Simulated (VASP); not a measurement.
**ZnCu: single point with PBE**

ZnCu:

```
Zn Cu
1.0
     2.94500    0.00000    0.00000
     0.00000    2.76830    0.00000
     0.00000    0.00000    2.94500
Zn Cu
1 1
Direct
  0.50000 0.50000 0.50000
  0.00000 0.00000 0.00000
```

This cell differs from its parent crystal: strain -0.0600 x Voigt [0, 1, 0, 0, 0, 0].

| Quantity | Value |
| --- | --- |
| Program | VASP 6.6.1 |
| Task | single point |
| Functional | PBE |
| Potentials or basis | VASP PAW PBE potentials, release 64 (Zn, Cu_sv_GW) |
| Cutoff | 820 eV |
| k mesh | 16 × 16 × 16 |
| Occupations | gaussian, width 0.15 eV |
| Spin | no spin polarisation |

```yaml
Pressure: 10.7 GPa
Band_gap_on_the_k_mesh: zero (an odd number of electrons rules out a gap without spin polarisation)
```

Stress tensor (GPa, compression positive):
```
10.12  0.00  0.00
 0.00 11.98  0.00
 0.00  0.00 10.12
```

Levels at points of the mesh, in eV from the Fermi level:
| k point | band 14 | band 15 | band 16 | band 17 | band 18 | band 19 |
| --- | --- | --- | --- | --- | --- | --- |
| (0.00, 0.00, 0.00) | -2.80 | -2.80 | 5.67 | 5.67 | 8.00 | 11.06 |
| (0.50, 0.00, 0.00) | -3.29 | -2.88 | -2.19 | 11.36 | 11.90 | 13.38 |
| (0.00, 0.50, 0.00) | -3.54 | -2.98 | -1.74 | 12.03 | 12.03 | 12.51 |
| (0.50, 0.50, 0.00) | -2.53 | -2.03 | -1.91 | 2.27 | 2.57 | 14.08 |
| (0.50, 0.00, 0.50) | -2.65 | -2.42 | -2.42 | 1.64 | 1.85 | 15.79 |
| (0.50, 0.50, 0.50) | -2.48 | 4.25 | 4.33 | 4.36 | 4.55 | 4.55 |

It took 3.2 min on 1 thread of Intel(R) Xeon(R) 6975P-C (Granite Rapids), on a shared host, peak memory 0.6 GiB.

Caveat: the cell differs from its parent crystal (strain -0.0600 x Voigt [0, 1, 0, 0, 0, 0]); the cell stands under pressure.
